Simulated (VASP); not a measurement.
# Fe (Fd-3m) in VASP: a series of runs

The runs below take Fe through single point, with PBE.

Program: VASP 6.6.1. These are calculated values, not measurements. Logs are shortened: lines on timing, memory, paths and dates and some standing lists are left out, and cuts for length are marked.

## (1) The cell of the first run

The structure is cubic, space group Fd-3m (No. 227). The conventional cell has a = 4.810 Å, b = 4.810 Å, c = 4.810 Å, α = 90.00°, β = 90.00°, γ = 90.00°. Fe (site symmetry -43m) has 4 Fe at 2.08 Å within 2.8 Å.

This isn't the form of Fe at room conditions, which is bcc.

## (2) Single point, PBE (13.91 Å³/atom)

The input, INCAR:

```
SYSTEM = Fe
  PREC = Accurate
  ENCUT = 690
  EDIFF = 1E-6
  ISMEAR = -1
  SIGMA = 0.1
  LREAL = .FALSE.
  LASPH = .TRUE.
  NELM = 120
  ALGO = Normal
  ISIF = 2
  LWAVE = .FALSE.
  LCHARG = .FALSE.
  GGA = PE
  NBANDS = 23
  GGA_COMPAT = .FALSE.
```

The input, KPOINTS:

```
regular mesh
0
G
  13 13 13
  0 0 0
```

The input, POSCAR:

```
Fe
1.0
    0.0000000000      2.4048521228      2.4048521228
    2.4048521228      0.0000000000      2.4048521228
    2.4048521228      2.4048521228      0.0000000000
Fe
2
Direct
    0.1250000000      0.1250000000      0.1250000000
    0.8750000000      0.8750000000      0.8750000000
```

Potentials or basis: VASP PAW PBE potentials, release 64 (Fe_sv).

The run is started by

```sh
> cat potpaw_PBE.64/Fe_sv/POTCAR > POTCAR
> mpirun -np 1 vasp_std > vasp.out
```

OUTCAR:

```text
SYSTEM = Fe
   PREC = Accurate
   ENCUT = 690
   EDIFF = 1E-6
   ISMEAR = -1
   LREAL = .FALSE.
   LASPH = .TRUE.
   NELM = 120
   ISIF = 2
   GGA = PE

 ion  position               nearest neighbor table
   1  0.125  0.125  0.125-   2 2.08   2 2.08   2 2.08   2 2.08
   2  0.875  0.875  0.875-   1 2.08   1 2.08   1 2.08   1 2.08

  LATTYP: Found a face centered cubic cell.
 ALAT       =     4.8097042456

  Lattice vectors:

 A1 = (   0.0000000000,   2.4048521228,   2.4048521228)
 A2 = (   2.4048521228,   0.0000000000,   2.4048521228)
 A3 = (   2.4048521228,   2.4048521228,   0.0000000000)

Analysis of symmetry for initial positions (statically):
=====================================================================
 Subroutine PRICEL returns:
 Original cell was already a primitive cell.

 Routine SETGRP: Setting up the symmetry group for a
 face centered cubic supercell.

 Subroutine GETGRP returns: Found 48 space group operations
 (whereof 12 operations were pure point group operations)
 out of a pool of 48 trial point group operations.

The static configuration has the point symmetry D_3d.
 The point group associated with its full space group is O_h .

Analysis of symmetry for dynamics (positions and initial velocities):
=====================================================================
 Subroutine PRICEL returns:
 Original cell was already a primitive cell.

 Routine SETGRP: Setting up the symmetry group for a
 face centered cubic supercell.

 Subroutine GETGRP returns: Found 48 space group operations
 (whereof 12 operations were pure point group operations)
 out of a pool of 48 trial point group operations.

The dynamic configuration has the point symmetry D_3d.
 The point group associated with its full space group is O_h .

 Subroutine INISYM returns: Found 48 space group operations
 (whereof 12 operations are pure point group operations),
 and found     1 'primitive' translations

----------------------------------------------------------------------------------------

                                     Primitive cell

  volume of cell :      27.8160

  direct lattice vectors                    reciprocal lattice vectors
     0.000000000  2.404852123  2.404852123    -0.207912992  0.207912992  0.207912992
     2.404852123  0.000000000  2.404852123     0.207912992 -0.207912992  0.207912992
     2.404852123  2.404852123  0.000000000     0.207912992  0.207912992 -0.207912992

  length of vectors
     3.400974488  3.400974488  3.400974488     0.360115866  0.360115866  0.360115866

  position of ions in fractional coordinates (direct lattice)
     0.125000000  0.125000000  0.125000000
     0.875000000  0.875000000  0.875000000

  ion indices of the primitive-cell ions
   primitive index   ion index
                 1           1
                 2           2

----------------------------------------------------------------------------------------

 KPOINTS: regular mesh

Automatic generation of k-mesh.
 Grid dimensions read from file:
 generate k-points for:   13   13   13

 Generating k-lattice:

  Cartesian coordinates                     Fractional coordinates (reciprocal lattice)
    -0.015993307  0.015993307  0.015993307     0.076923077  0.000000000  0.000000000
     0.015993307 -0.015993307  0.015993307     0.000000000  0.076923077  0.000000000
     0.015993307  0.015993307 -0.015993307     0.000000000  0.000000000  0.076923077

  Length of vectors
     0.027701220  0.027701220  0.027701220

  Shift w.r.t. Gamma in fractional coordinates (k-lattice)
     0.000000000  0.000000000  0.000000000

 Subroutine IBZKPT returns following result:
 ===========================================

 Found     84 irreducible k-points:

 Following reciprocal coordinates:
            Coordinates               Weight
  0.000000  0.000000  0.000000      1.000000
  0.076923  0.000000  0.000000      8.000000
  0.153846  0.000000  0.000000      8.000000
  0.230769  0.000000  0.000000      8.000000
  0.307692  0.000000  0.000000      8.000000
  0.384615  0.000000  0.000000      8.000000
[... 16 lines left out ...]
  0.384615  0.153846  0.000000     24.000000
  0.461538  0.153846  0.000000     24.000000
 [... further k-points ...]
   k-points           NKPTS =     84   k-points in BZ     NKDIM =     84   number of bands    NBANDS=     23
   number of dos      NEDOS =    301   number of ions     NIONS =      2
   total plane-waves  NPLWV =  27000
   dimension x,y,z NGX =    30 NGY =   30 NGZ =   30
   dimension x,y,z NGXF=    60 NGYF=   60 NGZF=   60
   ions per type =               2
   NGX,Y,Z   is equivalent  to a cutoff of  14.66, 14.66, 14.66 a.u.
   NGXF,Y,Z  is equivalent  to a cutoff of  29.33, 29.33, 29.33 a.u.
 SYSTEM =  Fe
   PREC   = accura    normal or accurate (medium, high low for compatibility)
   ISTART =      0    job   : 0-new  1-cont  2-samecut
   ICHARG =      2    charge: 1-file 2-atom 10-const
   ISPIN  =      1    spin polarized calculation?
   LNONCOLLINEAR =      F non collinear calculations
   LSORBIT =      F    spin-orbit coupling
   LASPH  =      T    aspherical Exc in radial PAW
   ENCUT  =  690.0 eV  50.71 Ry    7.12 a.u.   7.28  7.28  7.28*2*pi/ulx,y,z
   NELM   =    120;   NELMIN=  2; NELMDL= -5     # of ELM steps
   EDIFF  = 0.1E-05   stopping-criterion for ELM
   LREAL  =      F    real-space projection
   EDIFFG = 0.1E-04   stopping-criterion for IOM
   NSW    =      0    number of steps for IOM
   IBRION =     -1    ionic relax: 0-MD 1-quasi-New 2-CG
   NFREE  =      0    steps in history (QN), initial steepest desc. (CG)
   ISIF   =      2    stress and relaxation
   ISYM   =      2    0-nonsym 1-usesym 2-fastsym
   POTIM  = 0.5000    time-step for ionic-motion
   TEBEG  =    0.0;   TEEND  =   0.0 temperature during run
   PSTRESS=    0.0 pullay stress
   NELECT =      32.0000    total number of electrons
   NUPDOWN=      -1.0000    fix difference up-down
   EMIN   =  10.00;   EMAX   =-10.00  energy-range for DOS
   EFERMI =   0.00;   METHOD = LEGACY
   ISMEAR =    -1;   SIGMA  =   0.10  broadening in eV -4-tet -1-fermi 0-gaus
   EFERMI_NEDOS =   21; number of points for ismear=-14 and -15
   IALGO  =     38    algorithm
   IMIX   =      4    mixing-type and parameters
     AMIX     =   0.40;   BMIX     =  1.00
     AMIX_MAG =   1.60;   BMIX_MAG =  1.00
  volume/ion in A,a.u.               =      13.91        93.86
  Fermi-wavevector in a.u.,A,eV,Ry     =   1.715378  3.241594 40.035428  2.942521
  Thomas-Fermi vector in A             =   2.792761
   LORBIT       =      0    0 simple, 1 ext, 2 COOP (PROOUT), +10 PAW based schemes
   GGA     = PE    functional components
   LHFCALC =     F    Hartree Fock is set to
   AEXX    =    0.0000 exact exchange contribution
   IVDW    =     0    specifies the selected vdW correction
   LEPSILON=     F    determine dielectric tensor
   LRPA    =     F    only Hartree local field effects (RPA)
 non-spin polarized calculation
  energy-cutoff  :      690.00
  volume of cell :       27.82
 maximum number of plane-waves:      1164
 NGX is ok and might be reduce to    30
   NGX = 15   NGY = 15   NGZ = 15

 number of electron      31.9999980 magnetization

 Free energy of the ion-electron system (eV)
  ---------------------------------------------------
  ext. energy  EPLUGINS =         0.00000000
  ---------------------------------------------------
  free energy    TOTEN  =       -14.16762440 eV

  energy without entropy =      -14.08792692  energy(sigma->0) =      -14.12777566

 E-fermi :   9.0742     XC(G=0): -12.1940

 val. band max:        9.0656933981   @ k =   0.3846   0.0000   0.0000
 cond. band min:       9.0823688233   @ k =   0.2308   0.2308   0.0000
 fundamental gap:      0.0166754253
 Fermi energy:         9.0742405414

 k-point     1 :       0.0000    0.0000    0.0000
  band No.  band energies     occupation
      1     -78.1088      2.00000
      2     -77.6546      2.00000
      3     -44.3163      2.00000
      4     -44.3163      2.00000
      5     -44.3163      2.00000
      6     -43.6551      2.00000
[... 15 lines left out ...]
     22      23.7001      0.00000
     23      23.9507      0.00000

 k-point     2 :       0.0769    0.0000    0.0000
  band No.  band energies     occupation
      1     -78.1040      2.00000
      2     -77.6596      2.00000
      3     -44.3212      2.00000
      4     -44.3212      2.00000
      5     -44.3162      2.00000
      6     -43.6564      2.00000
[... 15 lines left out ...]
     22      22.8622      0.00000
     23      24.2395      0.00000

 k-point     3 :       0.1538    0.0000    0.0000
  band No.  band energies     occupation
      1     -78.0898      2.00000
      2     -77.6740      2.00000
      3     -44.3343      2.00000
      4     -44.3343      2.00000
      5     -44.3150      2.00000
      6     -43.6595      2.00000
[... 15 lines left out ...]
     22      22.0388      0.00000
     23      23.5630      0.00000

 k-point     4 :       0.2308    0.0000    0.0000
  band No.  band energies     occupation
      1     -78.0680      2.00000
      2     -77.6963      2.00000
      3     -44.3519      2.00000
      4     -44.3519      2.00000
      5     -44.3131      2.00000
      6     -43.6639      2.00000
[... 15 lines left out ...]
     22      21.3390      0.00000
     23      22.9110      0.00000

 k-point     5 :       0.3077    0.0000    0.0000
  band No.  band energies     occupation
      1     -78.0416      2.00000
      2     -77.7231      2.00000
      3     -44.3695      2.00000
      4     -44.3695      2.00000
      5     -44.3117      2.00000
      6     -43.6684      2.00000
[... 15 lines left out ...]
     22      20.7731      0.00000
     23      22.4036      0.00000

 k-point     6 :       0.3846    0.0000    0.0000
  band No.  band energies     occupation
      1     -78.0158      2.00000
      2     -77.7494      2.00000
      3     -44.3836      2.00000
      4     -44.3836      2.00000
      5     -44.3108      2.00000
      6     -43.6719      2.00000
[... 15 lines left out ...]
     22      20.3653      0.00000
     23      22.0682      0.00000

 k-point     7 :       0.4615    0.0000    0.0000
  band No.  band energies     occupation
      1     -77.9986      2.00000
      2     -77.7668      2.00000
      3     -44.3914      2.00000
      4     -44.3914      2.00000
      5     -44.3106      2.00000
      6     -43.6738      2.00000
[... 353 lines left out ...]
     22      21.8180      0.00000
     23      22.5758      0.00000

 k-point    21 :       0.2308    0.1538    0.0000
  band No.  band energies     occupation
      1     -78.0663      2.00000
      2     -77.6980      2.00000
      3     -44.3733      2.00000
      4     -44.3727      2.00000
      5     -44.2631      2.00000
      6     -43.7133      2.00000
[... 15 lines left out ...]
     22      21.3678      0.00000
     23      21.6978      0.00000

 k-point    22 :       0.3077    0.1538    0.0000
  band No.  band energies     occupation
      1     -78.0428      2.00000
      2     -77.7219      2.00000
      3     -44.3945      2.00000
      4     -44.3900      2.00000
      5     -44.2481      2.00000
      6     -43.7295      2.00000
[... 15 lines left out ...]
     22      20.1222      0.00000
     23      21.4246      0.00000

 k-point    23 :       0.3846    0.1538    0.0000
  band No.  band energies     occupation
      1     -78.0159      2.00000
      2     -77.7492      2.00000
      3     -44.4160      2.00000
      4     -44.4032      2.00000
      5     -44.2354      2.00000
      6     -43.7430      2.00000
[... 15 lines left out ...]
     22      19.0191      0.00000
     23      21.2461      0.00000

 k-point    24 :       0.4615    0.1538    0.0000
  band No.  band energies     occupation
      1     -77.9916      2.00000
      2     -77.7739      2.00000
      3     -44.4336      2.00000
      4     -44.4096      2.00000
      5     -44.2272      2.00000
      6     -43.7518      2.00000
[... 15 lines left out ...]
     22      18.2110      0.00000
     23      21.1906      0.00000

 [... further k-points ...]

------------------------ aborting loop because EDIFF is reached ----------------------------------------

  FORCE on cell =-STRESS in cart. coord.  units (eV):
  Direction    XX          YY          ZZ          XY          YZ          ZX
  --------------------------------------------------------------------------------------
  -------------------------------------------------------------------------------------
  Total        0.9895224      0.9895224      0.9895224      0.0000000      0.0000000      0.0000000
  in kB       56.9955661     56.9955661     56.9955661      0.0000000      0.0000000      0.0000000
  external PRESSURE =      56.9955661 kB  Pullay stress =       0.0000000 kB

 VOLUME and BASIS-vectors are now :
 -----------------------------------------------------------------------------
  energy-cutoff  :      690.00
  volume of cell :       27.82
      direct lattice vectors                 reciprocal lattice vectors
     0.000000000  2.404852123  2.404852123    -0.207912992  0.207912992  0.207912992
     2.404852123  0.000000000  2.404852123     0.207912992 -0.207912992  0.207912992
     2.404852123  2.404852123  0.000000000     0.207912992  0.207912992 -0.207912992

 POSITION                                       TOTAL-FORCE (eV/Angst)
 -----------------------------------------------------------------------------------
      0.60121      0.60121      0.60121         0.000000      0.000000      0.000000
      4.20849      4.20849      4.20849        -0.000000     -0.000000     -0.000000
 -----------------------------------------------------------------------------------
    total drift:                               -0.000000      0.000000      0.000000

  FREE ENERGIE OF THE ION-ELECTRON SYSTEM (eV)
  ---------------------------------------------------
  free  energy   TOTEN  =       -14.1676243987 eV

  energy  without entropy=      -14.0879269170  energy(sigma->0) =      -14.12777566
```

It took 41 s on 1 thread of AMD EPYC 9R45 (Zen 5), shared host; peak memory 0.17 GiB.

Results:

| Item | Value |
| --- | --- |
| Free energy | -14.1676 eV |
| Pressure | 5.7 GPa |
| Band gap on the k mesh | zero (bands 16 and 17 overlap by 0.83 eV) |

Caveat: the cell stands under pressure; the run has no spin polarisation. Spin polarisation is off, so any magnetic state and its effect on volume and gap are missing.

## (3) Single point, PBE (13.33 Å³/atom)

This run uses another cell than the first one, of 13.33 Å³/atom.

The input, INCAR:

```
SYSTEM = Fe
ALGO = Normal
EDIFF = 1E-6
ENCUT = 690
GGA = PE
GGA_COMPAT = .FALSE.
ISIF = 2
ISMEAR = -1
LASPH = .TRUE.
LCHARG = .FALSE.
LREAL = .FALSE.
LWAVE = .FALSE.
NBANDS = 23
NELM = 120
PREC = Accurate
SIGMA = 0.1
```

The input, KPOINTS:

```
k-points
0
G
  13 13 13
  0 0 0
```

The input, POSCAR:

```
Fe
1.0
    0.0000000000      2.3709764539      2.3709764539
    2.3709764539      0.0000000000      2.3709764539
    2.3709764539      2.3709764539      0.0000000000
Fe
2
Direct
    0.1250000000      0.1250000000      0.1250000000
    0.8750000000      0.8750000000      0.8750000000
```

Potentials or basis: VASP PAW PBE potentials, release 64 (Fe_sv).

The run is started by

```sh
> cat potpaw_PBE.64/Fe_sv/POTCAR > POTCAR
> mpirun -np 1 vasp_std > vasp.out
```

Run time: 62 s. Hardware: 1 thread of Intel Xeon Platinum 8259CL at 2.50GHz (Skylake/Cascade Lake), shared host; peak memory 0.2 GiB.

It converged, with:

```
Free energy            : -14.0900 eV
Pressure               : 14.2 GPa
Band gap on the k mesh : zero (bands 16 and 17 overlap by 0.87 eV)
```

Levels at points of the mesh, in eV from the Fermi level:
```csv
k point,band 13,band 14,band 15,band 16,band 17,band 18,band 19,band 20
"(0.00, 0.00, 0.00)",-2.69,-2.69,-0.44,-0.44,-0.44,1.41,1.41,15.05
```

Caveat: the cell stands under pressure; the run has no spin polarisation. Spin polarisation is off, so any magnetic state and its effect on volume and gap are missing.

[end of part 1 of 2]

The gap in the log of VASP goes by the Fermi energy; the results here count the filled bands.